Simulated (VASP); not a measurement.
SrVO3, 5 atoms in the cell. Symmetry: Pm-3m, No. 221, cubic system. Conventional cell: a = 3.841 Å, b = 3.841 Å, c = 3.841 Å, α = 90.00°, β = 90.00°, γ = 90.00°. Within 3.6 Å of Sr (site symmetry m-3m) lie 12 O at 2.72 Å and 8 V at 3.33 Å. V (site symmetry m-3m) has 6 O at 1.92 Å within 2.5 Å. Within 2.5 Å of O (site symmetry 4/mmm) lie 2 V at 1.92 Å. 

- Program: VASP 6.6.1
- Task: single point
- Functional: revPBE
- Potentials or basis: VASP PAW PBE potentials, release 64 (Sr_sv, V_sv, O)
- Cutoff: 800 eV
- k mesh: 10 × 10 × 10
- Occupations: methfessel-paxton, width 0.05 eV
- Spin: collinear spin, ferromagnetic start
- Starting moments: [0.0, 0.76, 0.0, 0.0, 0.0] μB
- Dipole correction: no
- Further INCAR settings: ALGO = Normal; EDIFF = 1e-06; NBANDS = 32

Potentials or basis: VASP PAW PBE potentials, release 64 (Sr_sv, V_sv, O).

Run with:

```sh
$ cat potpaw_PBE.64/Sr_sv/POTCAR potpaw_PBE.64/V_sv/POTCAR potpaw_PBE.64/O/POTCAR > POTCAR
$ mpirun -np 1 vasp_std > vasp.out
```

Hardware: 1 thread of Intel(R) Xeon(R) Platinum 8488C (Sapphire Rapids), on a shared host.

Question: Estimate the wall time of this run.

Answer: Wall time 3.8 min on 1 thread of Intel(R) Xeon(R) Platinum 8488C (Sapphire Rapids), on a shared host, peak memory 0.45 GiB. Counts: scf iterations 16, k points 56.
